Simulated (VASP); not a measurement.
# CsH in VASP: further runs

Aim: see how the results for CsH move with the level of theory and the settings. Levels: PBE, r2SCAN. Tasks: single point.

All numbers are computed with VASP 6.6.1; they aren't measurements. Logs are shortened: lines on timing, memory, paths and dates and some standing lists are left out, and cuts for length are marked.

## Step 1: The cell of the first run

The typed cell holds 4 atoms: a = 5.241 Å, b = 5.241 Å, c = 6.275 Å, α = 90.00°, β = 90.00°, γ = 120.00°.

## Step 2: Single point, PBE (37.31 Å³/atom)

The input, INCAR:

```
PREC = Accurate
ENCUT = 500
EDIFF = 1E-6
ISMEAR = 0
SIGMA = 0.01
LREAL = False
LASPH = True
NELM = 120
ALGO = Normal
ISIF = 2
LWAVE = False
LCHARG = True
GGA = PE
LELF = True
LVHAR = True
NBANDS = 18
GGA_COMPAT = False
```

The input, KPOINTS:

```
Automatic mesh
0
Gamma
  6 6 4
```

The input, POSCAR:

```
CsH
1.0
    5.2406112486      0.0000000000      0.0000000000
   -2.6203056243      4.5385024727      0.0000000000
    0.0000000000      0.0000000000      6.2754300371
Cs H
2 2
Direct
    0.3333333333      0.6666666667     -0.0624858626
    0.6666666667      0.3333333333      0.4375141374
    0.3333333333      0.6666666667      0.4374858626
    0.6666666667      0.3333333333      0.9374858626
```

Potentials or basis: VASP PAW PBE potentials, release 64 (Cs_sv, H).

Command:

```console
> cat potpaw_PBE.64/Cs_sv/POTCAR potpaw_PBE.64/H/POTCAR > POTCAR
> mpirun -np 1 vasp_std > vasp.out
```

OUTCAR:

```text
PREC = Accurate
   ENCUT = 500
   EDIFF = 1E-6
   ISMEAR = 0
   LREAL = False
   LASPH = True
   NELM = 120
   ISIF = 2
   GGA = PE

 ion  position               nearest neighbor table
   1  0.333  0.667  0.938-
   2  0.667  0.333  0.438-
   3  0.333  0.667  0.437-
   4  0.667  0.333  0.937-

  LATTYP: Found a hexagonal cell.
 ALAT       =     5.2406112486
 C/A-ratio  =     1.1974614676

  Lattice vectors:

 A1 = (   5.2406112486,   0.0000000000,   0.0000000000)
 A2 = (  -2.6203056243,   4.5385024727,   0.0000000000)
 A3 = (   0.0000000000,   0.0000000000,   6.2754300371)

Analysis of symmetry for initial positions (statically):
=====================================================================
 Subroutine PRICEL returns:
 Original cell was already a primitive cell.

 Routine SETGRP: Setting up the symmetry group for a
 hexagonal supercell.

 Subroutine GETGRP returns: Found 12 space group operations
 (whereof  6 operations were pure point group operations)
 out of a pool of 24 trial point group operations.

The static configuration has the point symmetry C_3v.
 The point group associated with its full space group is C_6v.

Analysis of symmetry for dynamics (positions and initial velocities):
=====================================================================
 Subroutine PRICEL returns:
 Original cell was already a primitive cell.

 Routine SETGRP: Setting up the symmetry group for a
 hexagonal supercell.

 Subroutine GETGRP returns: Found 12 space group operations
 (whereof  6 operations were pure point group operations)
 out of a pool of 24 trial point group operations.

The dynamic configuration has the point symmetry C_3v.
 The point group associated with its full space group is C_6v.

 Subroutine INISYM returns: Found 12 space group operations
 (whereof  6 operations are pure point group operations),
 and found     1 'primitive' translations

----------------------------------------------------------------------------------------

                                     Primitive cell

  volume of cell :     149.2581

  direct lattice vectors                    reciprocal lattice vectors
     5.240611249  0.000000000  0.000000000     0.190817436  0.110168498  0.000000000
    -2.620305624  4.538502473  0.000000000     0.000000000  0.220336996  0.000000000
     0.000000000  0.000000000  6.275430037     0.000000000  0.000000000  0.159351629

  length of vectors
     5.240611249  5.240611249  6.275430037     0.220336996  0.220336996  0.159351629

  position of ions in fractional coordinates (direct lattice)
     0.333333333  0.666666667  0.937514137
     0.666666667  0.333333333  0.437514137
     0.333333333  0.666666667  0.437485863
     0.666666667  0.333333333  0.937485863

  ion indices of the primitive-cell ions
   primitive index   ion index
                 1           1
                 2           2
                 3           3
                 4           4

----------------------------------------------------------------------------------------

 KPOINTS: Automatic mesh

Automatic generation of k-mesh.
 Grid dimensions read from file:
 generate k-points for:    6    6    4

 Generating k-lattice:

  Cartesian coordinates                     Fractional coordinates (reciprocal lattice)
     0.031802906  0.018361416  0.000000000     0.166666667  0.000000000  0.000000000
     0.000000000  0.036722833  0.000000000     0.000000000  0.166666667  0.000000000
     0.000000000  0.000000000  0.039837907     0.000000000  0.000000000  0.250000000

  Length of vectors
     0.036722833  0.036722833  0.039837907

  Shift w.r.t. Gamma in fractional coordinates (k-lattice)
     0.000000000  0.000000000  0.000000000

 Subroutine IBZKPT returns following result:
 ===========================================

 Found     21 irreducible k-points:

 Following reciprocal coordinates:
            Coordinates               Weight
  0.000000  0.000000  0.000000      1.000000
  0.166667 -0.000000  0.000000      6.000000
  0.333333  0.000000  0.000000      6.000000
  0.500000  0.000000  0.000000      3.000000
  0.166667  0.166667  0.000000      6.000000
  0.333333  0.166667  0.000000     12.000000
[... 13 lines left out ...]
  0.333333  0.166667  0.500000     12.000000
  0.333333  0.333333  0.500000      2.000000
   k-points           NKPTS =     21   k-points in BZ     NKDIM =     21   number of bands    NBANDS=     18
   number of dos      NEDOS =    301   number of ions     NIONS =      4
   total plane-waves  NPLWV =  76800
   dimension x,y,z NGX =    40 NGY =   40 NGZ =   48
   dimension x,y,z NGXF=    80 NGYF=   80 NGZF=   96
   ions per type =               2   2
   NGX,Y,Z   is equivalent  to a cutoff of  12.69, 12.69, 12.72 a.u.
   NGXF,Y,Z  is equivalent  to a cutoff of  25.38, 25.38, 25.43 a.u.
 SYSTEM =  unknown system
   PREC   = accura    normal or accurate (medium, high low for compatibility)
   ISTART =      0    job   : 0-new  1-cont  2-samecut
   ICHARG =      2    charge: 1-file 2-atom 10-const
   ISPIN  =      1    spin polarized calculation?
   LNONCOLLINEAR =      F non collinear calculations
   LSORBIT =      F    spin-orbit coupling
   LASPH  =      T    aspherical Exc in radial PAW
   ENCUT  =  500.0 eV  36.75 Ry    6.06 a.u.   9.55  9.55 11.44*2*pi/ulx,y,z
   NELM   =    120;   NELMIN=  2; NELMDL= -5     # of ELM steps
   EDIFF  = 0.1E-05   stopping-criterion for ELM
   LREAL  =      F    real-space projection
   EDIFFG = 0.1E-04   stopping-criterion for IOM
   NSW    =      0    number of steps for IOM
   IBRION =     -1    ionic relax: 0-MD 1-quasi-New 2-CG
   NFREE  =      0    steps in history (QN), initial steepest desc. (CG)
   ISIF   =      2    stress and relaxation
   ISYM   =      2    0-nonsym 1-usesym 2-fastsym
   POTIM  = 0.5000    time-step for ionic-motion
   TEBEG  =    0.0;   TEEND  =   0.0 temperature during run
   PSTRESS=    0.0 pullay stress
   NELECT =      20.0000    total number of electrons
   NUPDOWN=      -1.0000    fix difference up-down
   EMIN   =  10.00;   EMAX   =-10.00  energy-range for DOS
   EFERMI =   0.00;   METHOD = LEGACY
   ISMEAR =     0;   SIGMA  =   0.01  broadening in eV -4-tet -1-fermi 0-gaus
   EFERMI_NEDOS =   21; number of points for ismear=-14 and -15
   IALGO  =     38    algorithm
   IMIX   =      4    mixing-type and parameters
     AMIX     =   0.40;   BMIX     =  1.00
     AMIX_MAG =   1.60;   BMIX_MAG =  1.00
  volume/ion in A,a.u.               =      37.31       251.81
  Fermi-wavevector in a.u.,A,eV,Ry     =   0.837733  1.583085  9.548516  0.701796
  Thomas-Fermi vector in A             =   1.951671
   LORBIT       =      0    0 simple, 1 ext, 2 COOP (PROOUT), +10 PAW based schemes
   GGA     = PE    functional components
   LHFCALC =     F    Hartree Fock is set to
   AEXX    =    0.0000 exact exchange contribution
   IVDW    =     0    specifies the selected vdW correction
   LEPSILON=     F    determine dielectric tensor
   LRPA    =     F    only Hartree local field effects (RPA)
 non-spin polarized calculation
 Gauss-broadening in eV      SIGMA  =   0.01
  energy-cutoff  :      500.00
  volume of cell :      149.26
 maximum number of plane-waves:      3850
 NGX is ok and might be reduce to    40
   NGX = 19   NGY = 19   NGZ = 23

 number of electron      19.9999997 magnetization

 Free energy of the ion-electron system (eV)
  ---------------------------------------------------
  ext. energy  EPLUGINS =         0.00000000
  ---------------------------------------------------
  free energy    TOTEN  =        -8.99970528 eV

  energy without entropy =       -8.99970528  energy(sigma->0) =       -8.99970528

 E-fermi :  -0.4265     XC(G=0):  -6.5152

 val. band max:       -0.4710566838   @ k =   0.3333   0.3333   0.5000
 cond. band min:       2.4750820475   @ k =   0.3333   0.0000   0.2500
 fundamental gap:      2.9461387313
 Fermi energy:        -0.4264972720

 k-point     1 :       0.0000    0.0000    0.0000
  band No.  band energies     occupation
      1     -21.6844      2.00000
      2     -21.5719      2.00000
      3      -8.8391      2.00000
      4      -8.5300      2.00000
      5      -8.5300      2.00000
      6      -8.2952      2.00000
[... 10 lines left out ...]
     17       4.8819      0.00000
     18       5.3905      0.00000

 k-point     2 :       0.1667   -0.0000    0.0000
  band No.  band energies     occupation
      1     -21.6757      2.00000
      2     -21.5764      2.00000
      3      -8.7956      2.00000
      4      -8.5785      2.00000
      5      -8.5580      2.00000
      6      -8.3580      2.00000
[... 10 lines left out ...]
     17       5.1929      0.00000
     18       5.3819      0.00000

 k-point     3 :       0.3333    0.0000    0.0000
  band No.  band energies     occupation
      1     -21.6544      2.00000
      2     -21.5895      2.00000
      3      -8.6834      2.00000
      4      -8.6780      2.00000
      5      -8.6073      2.00000
      6      -8.4703      2.00000
[... 10 lines left out ...]
     17       5.8303      0.00000
     18       6.4762      0.00000

 k-point     4 :       0.5000    0.0000    0.0000
  band No.  band energies     occupation
      1     -21.6385      2.00000
      2     -21.6012      2.00000
      3      -8.7290      2.00000
      4      -8.6297      2.00000
      5      -8.5934      2.00000
      6      -8.5204      2.00000
[... 312 lines left out ...]
      4      -8.7862      2.00000
      5      -8.4551      2.00000
      6      -8.4551      2.00000
[... 10 lines left out ...]
     17       6.5826      0.00000
     18       6.5826      0.00000

 k-point    20 :       0.3333    0.1667    0.5000
  band No.  band energies     occupation
      1     -21.6194      2.00000
      2     -21.6194      2.00000
      3      -8.8717      2.00000
      4      -8.8717      2.00000
      5      -8.4924      2.00000
      6      -8.4924      2.00000
[... 10 lines left out ...]
     17       6.3660      0.00000
     18       6.3660      0.00000

 k-point    21 :       0.3333    0.3333    0.5000
  band No.  band energies     occupation
      1     -21.6183      2.00000
      2     -21.6183      2.00000
      3      -8.8815      2.00000
      4      -8.8815      2.00000
      5      -8.5333      2.00000
      6      -8.5333      2.00000
[... 10 lines left out ...]
     17       5.6188      0.00000
     18       5.6188      0.00000

------------------------ aborting loop because EDIFF is reached ----------------------------------------

  FORCE on cell =-STRESS in cart. coord.  units (eV):
  Direction    XX          YY          ZZ          XY          YZ          ZX
  --------------------------------------------------------------------------------------
  -------------------------------------------------------------------------------------
  Total        0.4279484      0.4279484      0.5176620      0.0000000     -0.0000000      0.0000000
  in kB        4.5937148      4.5937148      5.5567245      0.0000000     -0.0000000      0.0000000
  external PRESSURE =       4.9147180 kB  Pullay stress =       0.0000000 kB

 VOLUME and BASIS-vectors are now :
 -----------------------------------------------------------------------------
  energy-cutoff  :      500.00
  volume of cell :      149.26
      direct lattice vectors                 reciprocal lattice vectors
     5.240611249  0.000000000  0.000000000     0.190817436  0.110168498  0.000000000
    -2.620305624  4.538502473  0.000000000     0.000000000  0.220336996  0.000000000
     0.000000000  0.000000000  6.275430037     0.000000000  0.000000000  0.159351629

 POSITION                                       TOTAL-FORCE (eV/Angst)
 -----------------------------------------------------------------------------------
     -0.00000      3.02567      5.88330         0.000000     -0.000000     -0.000107
      2.62031      1.51283      2.74559        -0.000000      0.000000     -0.000107
     -0.00000      3.02567      2.74541        -0.000000      0.000000      0.000107
      2.62031      1.51283      5.88313         0.000000     -0.000000      0.000107
 -----------------------------------------------------------------------------------
    total drift:                               -0.000000      0.000000      0.000001

  FREE ENERGIE OF THE ION-ELECTRON SYSTEM (eV)
  ---------------------------------------------------
  free  energy   TOTEN  =        -8.9997052823 eV

  energy  without entropy=       -8.9997052823  energy(sigma->0) =       -8.99970528
```

Run time: 43 s. Hardware: 1 thread of Intel Xeon 8481C, shared host; peak memory 0.26 GiB.

What came out:

```
Free energy            : -8.9997 eV
Pressure               : 0.5 GPa
Band gap on the k mesh : 2.95 eV (least direct gap 3.10 eV)
```

Stress tensor (GPa, compression positive):
```
0.46 0.00 0.00
0.00 0.46 0.00
0.00 0.00 0.56
```

Levels at points of the mesh, in eV from the valence-band top:
| k point | band 7 | band 8 | band 9 | band 10 | band 11 | band 12 | band 13 | band 14 |
| --- | --- | --- | --- | --- | --- | --- | --- | --- |
| (0.00, 0.00, 0.00) | -7.82 | -7.65 | -1.37 | -0.88 | 4.24 | 4.49 | 4.49 | 5.33 |
| (0.50, 0.00, 0.00) | -7.88 | -7.80 | -0.60 | -0.50 | 3.05 | 3.93 | 4.58 | 5.16 |
| (0.00, 0.00, 0.50) | -7.94 | -7.94 | -0.64 | -0.64 | 4.27 | 4.27 | 4.27 | 4.27 |
| (0.50, 0.00, 0.50) | -7.75 | -7.75 | -0.10 | -0.10 | 3.00 | 3.00 | 4.91 | 4.91 |

Caveat: the structure was generated, so it needn't be the stable form of CsH; spin-orbit coupling is left out, which moves the levels of the heavy elements.

(Continued in part 2 of 2.)
